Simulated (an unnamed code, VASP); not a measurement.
**Ru: VASP beside the unnamed code**

```
Ru
1.0
     3.28922    1.89903    5.82512
    -3.28922    1.89903    5.82512
     0.00000   -3.79807    5.82512
Ru
12
Direct
  0.01894 0.63543 0.01894
  0.01894 0.01894 0.63543
  0.63543 0.01894 0.01894
  0.98106 0.36457 0.98106
  0.36457 0.98106 0.98106
  0.98106 0.98106 0.36457
  0.23294 0.60954 0.23294
  0.23294 0.23294 0.60954
  0.60954 0.23294 0.23294
  0.76706 0.39046 0.76706
  0.39046 0.76706 0.76706
  0.76706 0.76706 0.39046
```

Alike in both runs: functional PBEsol; k mesh 3 × 3 × 3; occupations gaussian, width 0.1 eV; no spin polarisation.

The unnamed code relaxed the structure, and its values are those at the end. VASP's run is a single point on that final structure, the one shown.

|  | VASP | unnamed code |
| --- | --- | --- |
| version | VASP 6.6.1 | unnamed code |
| potentials or method | VASP PAW PBE potentials, release 64 (Ru_sv) | scalar-relativistic, plane waves, PAW |
| plane-wave cutoff (eV) | 560 | 420 |
| valence electrons in the cell | 192 | 192 |

The unnamed code gave:

* gap on the k mesh at the Fermi level (eV): none
* pressure (GPa): 0.0
* rms of the force components (eV/Å): 0.005

Task: Estimate VASP's values.

Result: gap on the k mesh at the Fermi level (eV): none; pressure (GPa): -0.3; rms of the force components (eV/Å): 0.012.

VASP's potentials were made for PBE, not for PBEsol. A gap of «none» marks a metal or a gap that the smearing closes. With one functional, cell and mesh, what is left measures potentials, basis and numerics.

The k mesh is coarse, so the values compare programs but aren't converged.
